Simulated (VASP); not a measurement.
# In3As (Pm-3m) in VASP: notebook

In3As is run at these levels: r2SCAN; tasks: single point.

Program: VASP 6.6.1. These are calculated values, not measurements. Logs are shortened: lines on timing, memory, paths and dates and some standing lists are left out, and cuts for length are marked.

## (1) The cell of the first run

It takes space group Pm-3m (No. 221, cubic). Conventional cell: a = 4.672 Å, b = 4.672 Å, c = 4.672 Å, α = 90.00°, β = 90.00°, γ = 90.00°. Within 4.3 Å of In (site symmetry 4/mmm) lie 8 In at 3.30 Å and 4 As at 3.30 Å. Within 4.3 Å of As (site symmetry m-3m) lie 12 In at 3.30 Å.

## (2) Single point, r2SCAN

The input, POSCAR:

```
In3As
1.0
    4.6716810000      0.0000000000      0.0000000000
    0.0000000000      4.6716810000      0.0000000000
    0.0000000000      0.0000000000      4.6716810000
In As
3 1
Direct
    0.5000000000      0.5000000000      0.0000000000
    0.5000000000      0.0000000000      0.5000000000
    0.0000000000      0.5000000000      0.5000000000
    0.0000000000      0.0000000000      0.0000000000
```

The input, INCAR.step1:

```
ALGO     = Normal         # electronic algorithm
EDIFF    = 1E-5           # SCF threshold, eV
ENCUT    = 560            # plane-wave cutoff, eV
GGA      = PE             # functional
GGA_COMPAT= F            
ISMEAR   = -1             # smearing method
LASPH    = T              # aspherical terms in the spheres
LCHARG   = F              # write CHGCAR
LREAL    = F              # projectors in reciprocal space
LWAVE    = T              # write WAVECAR
NBANDS   = 35             # bands
NELM     = 120            # most SCF steps
PREC     = Accurate       # precision mode
SIGMA    = 0.005          # smearing width, eV
```

The input, INCAR.step2:

```
ALGO     = Normal         # electronic algorithm
EDIFF    = 1E-6           # SCF threshold, eV
ENCUT    = 560            # plane-wave cutoff, eV
GGA_COMPAT= F            
ISIF     = 2              # what is computed and relaxed
ISMEAR   = -1             # smearing method
ISTART   = 1            
LASPH    = T              # aspherical terms in the spheres
LCHARG   = F              # write CHGCAR
LMIXTAU  = T            
LREAL    = F              # projectors in reciprocal space
LWAVE    = F              # write WAVECAR
METAGGA  = R2SCAN         # meta-GGA
NBANDS   = 35             # bands
NELM     = 120            # most SCF steps
PREC     = Accurate       # precision mode
SIGMA    = 0.005          # smearing width, eV
```

The input, KPOINTS:

```
k-points
0
Gamma
  5 5 5
```

Potentials or basis: VASP PAW PBE potentials, release 64 (In_d, As_d).

The run is started by

```console
> cat potpaw_PBE.64/In_d/POTCAR potpaw_PBE.64/As_d/POTCAR > POTCAR
> cp INCAR.step1 INCAR
> mpirun -np 1 vasp_std > vasp.out
> cp INCAR.step2 INCAR
> mpirun -np 1 vasp_std > vasp.out
```

OUTCAR:

```text
EDIFF = 1E-6
   ENCUT = 560
   ISIF = 2
   ISMEAR = -1
   ISTART = 1
   LASPH = T
   LREAL = F
   METAGGA = R2SCAN
   NELM = 120
   PREC = Accurate

 ion  position               nearest neighbor table
   1  0.500  0.500  0.000-   2 3.30   3 3.30   4 3.30   2 3.30   3 3.30   2 3.30   4 3.30   2 3.30
                             3 3.30   4 3.30   3 3.30   4 3.30
   2  0.500  0.000  0.500-   1 3.30   3 3.30   4 3.30   1 3.30   4 3.30   1 3.30   3 3.30   1 3.30
                             3 3.30   4 3.30   4 3.30   3 3.30
   3  0.000  0.500  0.500-   1 3.30   2 3.30   4 3.30   1 3.30   4 3.30   2 3.30   4 3.30   4 3.30
                             1 3.30   2 3.30   1 3.30   2 3.30
   4  0.000  0.000  0.000-   1 3.30   2 3.30   3 3.30   2 3.30   3 3.30   1 3.30   3 3.30   3 3.30
                             1 3.30   2 3.30   2 3.30   1 3.30

  LATTYP: Found a simple cubic cell.
 ALAT       =     4.6716810000

  Lattice vectors:

 A1 = (   4.6716810000,   0.0000000000,   0.0000000000)
 A2 = (   0.0000000000,   4.6716810000,   0.0000000000)
 A3 = (   0.0000000000,   0.0000000000,   4.6716810000)

Analysis of symmetry for initial positions (statically):
=====================================================================
 Subroutine PRICEL returns:
 Original cell was already a primitive cell.

 Routine SETGRP: Setting up the symmetry group for a
 simple cubic supercell.

 Subroutine GETGRP returns: Found 48 space group operations
 (whereof 48 operations were pure point group operations)
 out of a pool of 48 trial point group operations.

The static configuration has the point symmetry O_h .

Analysis of symmetry for dynamics (positions and initial velocities):
=====================================================================
 Subroutine PRICEL returns:
 Original cell was already a primitive cell.

 Routine SETGRP: Setting up the symmetry group for a
 simple cubic supercell.

 Subroutine GETGRP returns: Found 48 space group operations
 (whereof 48 operations were pure point group operations)
 out of a pool of 48 trial point group operations.

The dynamic configuration has the point symmetry O_h .

 Subroutine INISYM returns: Found 48 space group operations
[... 78 lines left out ...]
   ISTART =      1    job   : 0-new  1-cont  2-samecut
   ICHARG =      0    charge: 1-file 2-atom 10-const
   ISPIN  =      1    spin polarized calculation?
   LNONCOLLINEAR =      F non collinear calculations
   LSORBIT =      F    spin-orbit coupling
   LASPH  =      T    aspherical Exc in radial PAW
   ENCUT  =  560.0 eV  41.16 Ry    6.42 a.u.   9.01  9.01  9.01*2*pi/ulx,y,z
   NELM   =    120;   NELMIN=  2; NELMDL=  0     # of ELM steps
   EDIFF  = 0.1E-05   stopping-criterion for ELM
   LREAL  =      F    real-space projection
   EDIFFG = 0.1E-04   stopping-criterion for IOM
   NSW    =      0    number of steps for IOM
   IBRION =     -1    ionic relax: 0-MD 1-quasi-New 2-CG
   NFREE  =      0    steps in history (QN), initial steepest desc. (CG)
   ISIF   =      2    stress and relaxation
   ISYM   =      2    0-nonsym 1-usesym 2-fastsym
   POTIM  = 0.5000    time-step for ionic-motion
   TEBEG  =    0.0;   TEEND  =   0.0 temperature during run
   PSTRESS=    0.0 pullay stress
   NELECT =      54.0000    total number of electrons
   NUPDOWN=      -1.0000    fix difference up-down
   EMIN   =  10.00;   EMAX   =-10.00  energy-range for DOS
   EFERMI =   0.00;   METHOD = LEGACY
   ISMEAR =    -1;   SIGMA  =   0.01  broadening in eV -4-tet -1-fermi 0-gaus
   EFERMI_NEDOS =   21; number of points for ismear=-14 and -15
   IALGO  =     38    algorithm
   IMIX   =      4    mixing-type and parameters
     AMIX     =   0.40;   BMIX     =  1.00
     AMIX_MAG =   1.60;   BMIX_MAG =  1.00
  volume/ion in A,a.u.               =      25.49       172.01
  Fermi-wavevector in a.u.,A,eV,Ry     =   1.324544  2.503024 23.870273  1.754416
  Thomas-Fermi vector in A             =   2.454070
   LORBIT       =      0    0 simple, 1 ext, 2 COOP (PROOUT), +10 PAW based schemes
   METAGGA = R2SCAN    functional components
   LHFCALC =     F    Hartree Fock is set to
   AEXX    =    0.0000 exact exchange contribution
   IVDW    =     0    specifies the selected vdW correction
   LEPSILON=     F    determine dielectric tensor
   LRPA    =     F    only Hartree local field effects (RPA)
 non-spin polarized calculation
  energy-cutoff  :      560.00
  volume of cell :      101.96
 maximum number of plane-waves:      3084
   NGX = 19   NGY = 19   NGZ = 19

 number of electron      53.9999987 magnetization

 Free energy of the ion-electron system (eV)
  ---------------------------------------------------
  ext. energy  EPLUGINS =         0.00000000
  ---------------------------------------------------
  free energy    TOTEN  =       -81.92878784 eV

  energy without entropy =      -81.92817652  energy(sigma->0) =      -81.92848218

 E-fermi :   6.4021     XC(G=0): -11.0636

 val. band max:        6.3986766669   @ k =   0.2000   0.2000   0.0000
 cond. band min:       6.4635045861   @ k =   0.4000   0.4000   0.2000
 fundamental gap:      0.0648279192
 Fermi energy:         6.4021424775

 k-point     1 :       0.0000    0.0000    0.0000
  band No.  band energies     occupation
      1     -29.7633      2.00000
      2     -29.7633      2.00000
      3     -29.7633      2.00000
      4     -29.7627      2.00000
      5     -29.7627      2.00000
      6      -9.1371      2.00000
[... 369 lines left out ...]
     34      14.9073      0.00000
     35      15.2019      0.00000

------------------------ aborting loop because EDIFF is reached ----------------------------------------

  FORCE on cell =-STRESS in cart. coord.  units (eV):
  Direction    XX          YY          ZZ          XY          YZ          ZX
  --------------------------------------------------------------------------------------
  -------------------------------------------------------------------------------------
  Total       -0.2132186     -0.2132186     -0.2132186      0.0000000      0.0000000      0.0000000
  in kB       -3.3505508     -3.3505508     -3.3505508      0.0000000      0.0000000      0.0000000
  external PRESSURE =      -3.3505508 kB  Pullay stress =       0.0000000 kB

 VOLUME and BASIS-vectors are now :
 -----------------------------------------------------------------------------
  energy-cutoff  :      560.00
  volume of cell :      101.96
      direct lattice vectors                 reciprocal lattice vectors
     4.671681000  0.000000000  0.000000000     0.214055711  0.000000000  0.000000000
     0.000000000  4.671681000  0.000000000     0.000000000  0.214055711  0.000000000
     0.000000000  0.000000000  4.671681000     0.000000000  0.000000000  0.214055711

 POSITION                                       TOTAL-FORCE (eV/Angst)
 -----------------------------------------------------------------------------------
      2.33584      2.33584      0.00000         0.000000      0.000000      0.000000
      2.33584      0.00000      2.33584         0.000000      0.000000      0.000000
      0.00000      2.33584      2.33584         0.000000      0.000000      0.000000
      0.00000      0.00000      0.00000         0.000000      0.000000      0.000000
 -----------------------------------------------------------------------------------
    total drift:                                0.000000      0.000000      0.000000

  FREE ENERGIE OF THE ION-ELECTRON SYSTEM (eV)
  ---------------------------------------------------
  free  energy   TOTEN  =       -81.9287878355 eV

  energy  without entropy=      -81.9281765238  energy(sigma->0) =      -81.92848218
```

Run time: 2.4 min. Hardware: 1 thread of AMD EPYC 7R13 (Zen 3), shared host; peak memory 0.19 GiB.

What came out:

```
Free energy            : -81.9288 eV
Pressure               : -0.3 GPa
Band gap on the k mesh : zero (bands 27 and 28 overlap by 2.31 eV)
```

Levels at points of the mesh, in eV from the Fermi level:
```csv
k point,band 24,band 25,band 26,band 27,band 28,band 29,band 30,band 31
"(0.00, 0.00, 0.00)",-3.19,-3.19,-2.01,-2.01,2.00,2.00,2.00,4.65
```

Caveat: the PAW data sets were made with another functional, which shifts forces and pressure a little; spin-orbit coupling is left out, which moves the levels of the heavy elements.

## (3) Single point, r2SCAN

POSCAR is that of step 2.

The input, INCAR.step1:

```
SYSTEM = In3As
PREC = Accurate
ENCUT = 560
ISMEAR = -1
SIGMA = 0.01
LREAL = .False.
LASPH = .True.
NELM = 120
NBANDS = 35
GGA = PE
ALGO = Normal
EDIFF = 1E-5
LWAVE = .True.
LCHARG = .False.
GGA_COMPAT = .False.
```

The input, INCAR.step2:

```
SYSTEM = In3As
PREC = Accurate
ENCUT = 560
EDIFF = 1E-6
ISMEAR = -1
SIGMA = 0.01
LREAL = .False.
LASPH = .True.
NELM = 120
ALGO = Normal
ISIF = 2
LWAVE = .False.
LCHARG = .False.
METAGGA = R2SCAN
LMIXTAU = .True.
NBANDS = 35
ISTART = 1
GGA_COMPAT = .False.
```

The input, KPOINTS:

```
regular mesh
0
Gamma
  5 5 5
  0 0 0
```

Potentials or basis: VASP PAW PBE potentials, release 64 (In_d, As_d).

The run is started by

```console
> cat potpaw_PBE.64/In_d/POTCAR potpaw_PBE.64/As_d/POTCAR > POTCAR
> cp INCAR.step1 INCAR
> mpirun -np 1 vasp_std > vasp.out
> cp INCAR.step2 INCAR
> mpirun -np 1 vasp_std > vasp.out
```

Run time: 95 s. Hardware: 1 thread of AMD EPYC 9R45 (Zen 5), shared host; peak memory 0.2 GiB.

The run converged. Its results:

- Free energy: -81.9294 eV
- Pressure: -0.4 GPa
- Band gap on the k mesh: zero (bands 27 and 28 overlap by 2.30 eV)

Levels at points of the mesh, in eV from the Fermi level:
```csv
k point,band 23,band 24,band 25,band 26,band 27,band 28,band 29,band 30,band 31,band 32
"(0.00, 0.00, 0.00)",-3.20,-3.20,-3.20,-2.02,-2.02,2.00,2.00,2.00,4.65,4.65
```

Caveat: the PAW data sets were made with another functional, which shifts forces and pressure a little; spin-orbit coupling is left out, which moves the levels of the heavy elements.

The gap in the log of VASP goes by the Fermi energy; the results here count the filled bands.